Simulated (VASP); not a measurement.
# GaAs (F-43m) in VASP: further runs

The runs below take GaAs through single point, with HSE06, B3LYP.

Program: VASP 6.6.1. These are calculated values, not measurements. Logs are shortened: lines on timing, memory, paths and dates and some standing lists are left out, and cuts for length are marked.

**Measured values to compare with.**

“Evidence of valence band perturbations in GaAsN/GaAs(001): A combined variable-angle spectroscopic ellipsometry and modulated photoreflectance investigation”, 2008, arxiv:0805.2212 reports, for a bulk crystal of GaAs at 300 K: band gap 1.412 ± 0.01 eV (direct).

The runs below are set against these values where they give the same quantity.

### 1 The cell of the first run

The structure is cubic, space group F-43m (No. 216). The conventional cell has a = 5.654 Å, b = 5.654 Å, c = 5.654 Å, α = 90.00°, β = 90.00°, γ = 90.00°. As (site symmetry -43m) has 4 Ga at 2.45 Å within 3.2 Å. Within 3.2 Å of Ga (site symmetry -43m) lie 4 As at 2.45 Å.

### 2 Single point, HSE06

The input, POSCAR:

```
GaAs
1.0
    0.0000000000      2.8268500000      2.8268500000
    2.8268500000      0.0000000000      2.8268500000
    2.8268500000      2.8268500000      0.0000000000
As Ga
1 1
Direct
    0.7500000000      0.7500000000      0.7500000000
    0.0000000000      0.0000000000      0.0000000000
```

The input, INCAR.step1:

```
PREC = Accurate
ENCUT = 520
EDIFF = 1E-5
ISMEAR = 0
SIGMA = 0.01
LREAL = F
LASPH = T
NELM = 80
ALGO = Normal
ISIF = 2
LWAVE = T
LCHARG = F
GGA = PE
NBANDS = 16
```

The input, INCAR.step2:

```
PREC = Accurate
ENCUT = 520
EDIFF = 1E-6
ISMEAR = 0
SIGMA = 0.01
LREAL = F
LASPH = T
NELM = 80
ALGO = Normal
ISIF = 2
LWAVE = F
LCHARG = F
GGA = PE
LHFCALC = T
HFSCREEN = 0.2079
PRECFOCK = Normal
ISTART = 1
NBANDS = 16
```

The input, KPOINTS:

```
regular mesh
0
Gamma
  6 6 6
```

Potentials or basis: VASP PAW PBE potentials, release 64 (As, Ga_d).

Run with:

```bash
> cat potpaw_PBE.64/As/POTCAR potpaw_PBE.64/Ga_d/POTCAR > POTCAR
> cp INCAR.step1 INCAR
> mpirun -np 1 vasp_std > vasp.out
> cp INCAR.step2 INCAR
> mpirun -np 1 vasp_std > vasp.out
```

OUTCAR:

```text
PREC = Accurate
   ENCUT = 520
   EDIFF = 1E-6
   ISMEAR = 0
   LREAL = F
   LASPH = T
   NELM = 80
   ISIF = 2
   GGA = PE
   LHFCALC = T
   HFSCREEN = 0.2079
   PRECFOCK = Normal
   ISTART = 1

 ion  position               nearest neighbor table
   1  0.750  0.750  0.750-   2 2.45   2 2.45   2 2.45   2 2.45
   2  0.000  0.000  0.000-   1 2.45   1 2.45   1 2.45   1 2.45

  LATTYP: Found a face centered cubic cell.
 ALAT       =     5.6537000000

  Lattice vectors:

 A1 = (   0.0000000000,   2.8268500000,   2.8268500000)
 A2 = (   2.8268500000,   0.0000000000,   2.8268500000)
 A3 = (   2.8268500000,   2.8268500000,   0.0000000000)

Analysis of symmetry for initial positions (statically):
=====================================================================
 Subroutine PRICEL returns:
 Original cell was already a primitive cell.

 Routine SETGRP: Setting up the symmetry group for a
 face centered cubic supercell.

 Subroutine GETGRP returns: Found 24 space group operations
 (whereof 24 operations were pure point group operations)
 out of a pool of 48 trial point group operations.

The static configuration has the point symmetry T_d .

Analysis of symmetry for dynamics (positions and initial velocities):
=====================================================================
 Subroutine PRICEL returns:
 Original cell was already a primitive cell.

 Routine SETGRP: Setting up the symmetry group for a
 face centered cubic supercell.

 Subroutine GETGRP returns: Found 24 space group operations
 (whereof 24 operations were pure point group operations)
 out of a pool of 48 trial point group operations.

The dynamic configuration has the point symmetry T_d .

 Subroutine INISYM returns: Found 24 space group operations
 (whereof 24 operations are pure point group operations),
 and found     1 'primitive' translations

----------------------------------------------------------------------------------------

                                     Primitive cell

  volume of cell :      45.1792

  direct lattice vectors                    reciprocal lattice vectors
     0.000000000  2.826850000  2.826850000    -0.176875321  0.176875321  0.176875321
     2.826850000  0.000000000  2.826850000     0.176875321 -0.176875321  0.176875321
     2.826850000  2.826850000  0.000000000     0.176875321  0.176875321 -0.176875321

  length of vectors
     3.997769609  3.997769609  3.997769609     0.306357042  0.306357042  0.306357042

  position of ions in fractional coordinates (direct lattice)
     0.750000000  0.750000000  0.750000000
     0.000000000  0.000000000  0.000000000

  ion indices of the primitive-cell ions
   primitive index   ion index
                 1           1
                 2           2

----------------------------------------------------------------------------------------

 KPOINTS: regular mesh

Automatic generation of k-mesh.
 Grid dimensions read from file:
 generate k-points for:    6    6    6

 Generating k-lattice:

  Cartesian coordinates                     Fractional coordinates (reciprocal lattice)
    -0.029479220  0.029479220  0.029479220     0.166666667  0.000000000  0.000000000
     0.029479220 -0.029479220  0.029479220     0.000000000  0.166666667  0.000000000
     0.029479220  0.029479220 -0.029479220     0.000000000  0.000000000  0.166666667

  Length of vectors
     0.051059507  0.051059507  0.051059507

  Shift w.r.t. Gamma in fractional coordinates (k-lattice)
     0.000000000  0.000000000  0.000000000

 Subroutine IBZKPT returns following result:
 ===========================================

 Found     16 irreducible k-points:

 Following reciprocal coordinates:
            Coordinates               Weight
  0.000000  0.000000  0.000000      1.000000
  0.166667  0.000000  0.000000      8.000000
  0.333333  0.000000  0.000000      8.000000
  0.500000  0.000000  0.000000      4.000000
  0.166667  0.166667  0.000000      6.000000
  0.333333  0.166667  0.000000     24.000000
[... 8 lines left out ...]
 -0.333333  0.333333  0.166667     24.000000
 -0.333333  0.500000  0.166667     12.000000
   k-points           NKPTS =     16   k-points in BZ     NKDIM =    216   number of bands    NBANDS=     16
   number of dos      NEDOS =    301   number of ions     NIONS =      2
   total plane-waves  NPLWV =  27000
   dimension x,y,z NGX =    30 NGY =   30 NGZ =   30
   dimension x,y,z NGXF=    60 NGYF=   60 NGZF=   60
   ions per type =               1   1
   NGX,Y,Z   is equivalent  to a cutoff of  12.48, 12.48, 12.48 a.u.
   NGXF,Y,Z  is equivalent  to a cutoff of  24.95, 24.95, 24.95 a.u.
 SYSTEM =  unknown system
   PREC   = accura    normal or accurate (medium, high low for compatibility)
   ISTART =      1    job   : 0-new  1-cont  2-samecut
   ICHARG =      0    charge: 1-file 2-atom 10-const
   ISPIN  =      1    spin polarized calculation?
   LNONCOLLINEAR =      F non collinear calculations
   LSORBIT =      F    spin-orbit coupling
   LASPH  =      T    aspherical Exc in radial PAW
   ENCUT  =  520.0 eV  38.22 Ry    6.18 a.u.   7.43  7.43  7.43*2*pi/ulx,y,z
   NELM   =     80;   NELMIN=  2; NELMDL=  0     # of ELM steps
   EDIFF  = 0.1E-05   stopping-criterion for ELM
   LREAL  =      F    real-space projection
   EDIFFG = 0.1E-04   stopping-criterion for IOM
   NSW    =      0    number of steps for IOM
   IBRION =     -1    ionic relax: 0-MD 1-quasi-New 2-CG
   NFREE  =      0    steps in history (QN), initial steepest desc. (CG)
   ISIF   =      2    stress and relaxation
   ISYM   =      3    0-nonsym 1-usesym 2-fastsym
   POTIM  = 0.5000    time-step for ionic-motion
   TEBEG  =    0.0;   TEEND  =   0.0 temperature during run
   PSTRESS=    0.0 pullay stress
   NELECT =      18.0000    total number of electrons
   NUPDOWN=      -1.0000    fix difference up-down
   EMIN   =  10.00;   EMAX   =-10.00  energy-range for DOS
   EFERMI =   0.00;   METHOD = LEGACY
   ISMEAR =     0;   SIGMA  =   0.01  broadening in eV -4-tet -1-fermi 0-gaus
   EFERMI_NEDOS =   21; number of points for ismear=-14 and -15
   IALGO  =     38    algorithm
   IMIX   =      1    mixing-type and parameters
     AMIX     =   0.40;   BMIX     =  1.00
     AMIX_MAG =   1.60;   BMIX_MAG =  1.00
  volume/ion in A,a.u.               =      22.59       152.44
  Fermi-wavevector in a.u.,A,eV,Ry     =   1.204628  2.276417 19.743799  1.451128
  Thomas-Fermi vector in A             =   2.340347
   LORBIT       =      0    0 simple, 1 ext, 2 COOP (PROOUT), +10 PAW based schemes
   GGA     = PE    functional components
   LHFCALC =     T    Hartree Fock is set to
   PRECFOCK=normal    Normal, Fast or Accurate (Low or Medium for compatibility)
   ENCUT4O =  -1.0   cutoff for four orbital integrals eV
   NKREDX  =     1    reduce k-point grid by
   NKREDY  =     1    reduce k-point grid by
   NKREDZ  =     1    reduce k-point grid by
   AEXX    =    0.2500 exact exchange contribution
   HFSCREEN=    0.2079 screening length (either q_TF or 0.3 A-1)
   HFSCREENC=   0.2079 screening length for correlation (either q_TF or 0.3 A-1)
   ENCUTFOCK=  -1.0 apply spherical cutoff to Coloumb kernel
   IVDW    =     0    specifies the selected vdW correction
   LEPSILON=     F    determine dielectric tensor
   LRPA    =     F    only Hartree local field effects (RPA)
 non-spin polarized calculation
 Gauss-broadening in eV      SIGMA  =   0.01
  energy-cutoff  :      520.00
  volume of cell :       45.18
 maximum number of plane-waves:      1243
 NGX is ok and might be reduce to    30

 number of electron      17.9999995 magnetization

 Free energy of the ion-electron system (eV)
  ---------------------------------------------------
  ext. energy  EPLUGINS =         0.00000000
  ---------------------------------------------------
  free energy    TOTEN  =        -9.84631745 eV

  energy without entropy =       -9.84631745  energy(sigma->0) =       -9.84631745

 E-fermi :   3.5527     XC(G=0):  -7.9664

 val. band max:        3.5081226577   @ k =   0.0000   0.0000   0.0000
 cond. band min:       4.9248512892   @ k =   0.0000   0.0000   0.0000
 fundamental gap:      1.4167286314
 Fermi energy:         3.5526583726

 k-point     1 :       0.0000    0.0000    0.0000
  band No.  band energies     occupation
      1     -13.8611      2.00000
      2     -13.8611      2.00000
      3     -13.8611      2.00000
      4     -13.7803      2.00000
      5     -13.7803      2.00000
      6     -10.4533      2.00000
[... 8 lines left out ...]
     15      14.6008      0.00000
     16      14.6008      0.00000

 k-point     2 :       0.1667    0.0000    0.0000
  band No.  band energies     occupation
      1     -13.8751      2.00000
      2     -13.8558      2.00000
      3     -13.8558      2.00000
      4     -13.7805      2.00000
      5     -13.7805      2.00000
      6     -10.1091      2.00000
[... 8 lines left out ...]
     15      13.4602      0.00000
     16      13.4825      0.00000

 k-point     3 :       0.3333    0.0000    0.0000
  band No.  band energies     occupation
      1     -13.9016      2.00000
      2     -13.8465      2.00000
      3     -13.8465      2.00000
      4     -13.7794      2.00000
      5     -13.7794      2.00000
      6      -9.2098      2.00000
[... 8 lines left out ...]
     15      14.1560      0.00000
     16      14.1560      0.00000

 k-point     4 :       0.5000    0.0000    0.0000
  band No.  band energies     occupation
      1     -13.9143      2.00000
      2     -13.8429      2.00000
      3     -13.8429      2.00000
      4     -13.7778      2.00000
      5     -13.7778      2.00000
      6      -8.5341      2.00000
[... 8 lines left out ...]
     15      16.5451      0.00000
     16      16.5451      0.00000
[... 172 lines left out ...]
 k-point    14 :       0.5000    0.3333    0.1667
  band No.  band energies     occupation
      1     -13.9213      2.00000
      2     -13.8363      2.00000
      3     -13.8301      2.00000
      4     -13.7896      2.00000
      5     -13.7754      2.00000
      6      -8.4806      2.00000
[... 8 lines left out ...]
     15      15.7936      0.00000
     16      17.8645      0.00000

 k-point    15 :      -0.3333    0.3333    0.1667
  band No.  band energies     occupation
      1     -13.9267      2.00000
      2     -13.8357      2.00000
      3     -13.8254      2.00000
      4     -13.7879      2.00000
      5     -13.7774      2.00000
      6      -7.9258      2.00000
[... 8 lines left out ...]
     15      16.8395      0.00000
     16      17.4751      0.00000

 k-point    16 :      -0.3333    0.5000    0.1667
  band No.  band energies     occupation
      1     -13.9350      2.00000
      2     -13.8288      2.00000
      3     -13.8193      2.00000
      4     -13.7942      2.00000
      5     -13.7742      2.00000
      6      -7.6681      2.00000
[... 8 lines left out ...]
     15      16.9612      0.00000
     16      18.0163      0.00000

------------------------ aborting loop because EDIFF is reached ----------------------------------------

  FORCE on cell =-STRESS in cart. coord.  units (eV):
  Direction    XX          YY          ZZ          XY          YZ          ZX
  --------------------------------------------------------------------------------------
  -------------------------------------------------------------------------------------
  Total        0.2796877      0.2796877      0.2796877     -0.0000000      0.0000000     -0.0000000
  in kB        9.9184936      9.9184936      9.9184936     -0.0000000      0.0000000     -0.0000000
  external PRESSURE =       9.9184936 kB  Pullay stress =       0.0000000 kB

 VOLUME and BASIS-vectors are now :
 -----------------------------------------------------------------------------
  energy-cutoff  :      520.00
  volume of cell :       45.18
      direct lattice vectors                 reciprocal lattice vectors
     0.000000000  2.826850000  2.826850000    -0.176875321  0.176875321  0.176875321
     2.826850000  0.000000000  2.826850000     0.176875321 -0.176875321  0.176875321
     2.826850000  2.826850000  0.000000000     0.176875321  0.176875321 -0.176875321

 POSITION                                       TOTAL-FORCE (eV/Angst)
 -----------------------------------------------------------------------------------
      4.24027      4.24027      4.24027        -0.000000     -0.000000     -0.000000
      0.00000      0.00000      0.00000         0.000000      0.000000      0.000000
 -----------------------------------------------------------------------------------
    total drift:                                0.000040      0.000037      0.000028

  FREE ENERGIE OF THE ION-ELECTRON SYSTEM (eV)
  ---------------------------------------------------
  free  energy   TOTEN  =        -9.8463174532 eV

  energy  without entropy=       -9.8463174532  energy(sigma->0) =       -9.84631745
```

It took 19 min on 1 thread of Intel Xeon 6975P-C (Granite Rapids), shared host; peak memory 0.29 GiB.

Results:

| Item | Value |
| --- | --- |
| Free energy | -9.8463 eV |
| Pressure | 1.0 GPa |
| Band gap on the k mesh | 1.42 eV |

Levels at points of the mesh, in eV from the valence-band top:
```csv
k point,band 5,band 6,band 7,band 8,band 9,band 10,band 11,band 12,band 13,band 14
"(0.00, 0.00, 0.00)",-17.29,-13.96,0.00,0.00,0.00,1.42,4.54,4.54,4.54,8.58
"(0.50, 0.00, 0.00)",-17.29,-12.04,-7.20,-1.23,-1.23,1.77,5.46,5.46,8.65,11.58
"(0.50, 0.50, 0.00)",-17.28,-11.22,-7.38,-2.90,-2.90,2.07,2.33,11.51,11.51,12.24
```

Caveat: the PAW data sets were made with another functional, which shifts forces and pressure a little.

### 3 Single point, B3LYP

POSCAR is that of step 2.

The input, INCAR.step1:

```
SYSTEM = GaAs
PREC = Accurate ; ENCUT = 400
EDIFF = 1E-5 ; ISMEAR = -1
SIGMA = 0.05 ; LREAL = .False.
LASPH = .True. ; NELM = 120
ALGO = Normal ; ISIF = 2
LWAVE = .True. ; NBANDS = 21
GGA = PE ; GGA_COMPAT = .False.
```

The input, INCAR.step2:

```
SYSTEM = GaAs
PREC = Accurate ; ENCUT = 400
EDIFF = 1E-6 ; ISMEAR = -1
SIGMA = 0.05 ; LREAL = .False.
LASPH = .True. ; NELM = 120
ALGO = Normal ; ISIF = 2
LWAVE = .False. ; LCHARG = .True.
GGA = B3 ; LHFCALC = .True.
AEXX = 0.2 ; AGGAX = 0.72
AGGAC = 0.81 ; ALDAC = 0.19
PRECFOCK = Normal ; LELF = .True.
LVHAR = .True. ; NBANDS = 21
ISTART = 1 ; GGA_COMPAT = .False.
```

The input, KPOINTS:

```
regular mesh
0
Gamma
  4 4 4
  0 0 0
```

Potentials or basis: VASP PAW PBE potentials, release 64 (As_d, Ga_d).

Run with:

```bash
> cat potpaw_PBE.64/As_d/POTCAR potpaw_PBE.64/Ga_d/POTCAR > POTCAR
> cp INCAR.step1 INCAR
> mpirun -np 1 vasp_std > vasp.out
> cp INCAR.step2 INCAR
> mpirun -np 1 vasp_std > vasp.out
```

Run time: 8 min. Hardware: 1 thread of Intel Xeon Platinum 8259CL at 2.50GHz (Skylake/Cascade Lake), shared host; peak memory 0.16 GiB.

The run converged. Its results:

- Free energy: -8.9595 eV
- Pressure: 4.3 GPa
- Band gap on the k mesh: 1.69 eV

Levels at points of the mesh, in eV from the valence-band top:
| k point | band 12 | band 13 | band 14 | band 15 | band 16 | band 17 |
| --- | --- | --- | --- | --- | --- | --- |
| (0.00, 0.00, 0.00) | 0.00 | 0.00 | 0.00 | 1.69 | 5.00 | 5.00 |
| (0.50, 0.00, 0.00) | -7.12 | -1.22 | -1.22 | 2.18 | 5.98 | 5.98 |
| (0.50, 0.50, 0.00) | -7.34 | -2.85 | -2.85 | 2.69 | 2.87 | 11.81 |

Caveat: the k points lie up to 0.48 Å⁻¹ apart; the PAW data sets were made with another functional, which shifts forces and pressure a little.

### 4 Against experiment

Step 2. A measured gap of GaAs is 1.412 eV (direct; 300 K; “Evidence of valence band perturbations in GaAsN/GaAs(001): A combined variable-angle spectroscopic ellipsometry and modulated photoreflectance investigation”, 2008, arxiv:0805.2212); the calculated 1.42 eV misses it by 0.00 eV. 3 values of this kind are on record (1.412 to 1.51 eV); this one was drawn at random among those near their median, those with a stated uncertainty first. Spin-orbit coupling on As, Ga is left out. The value is that of HSE06 on a finite k mesh, which can miss the band edges, without temperature or zero-point motion.
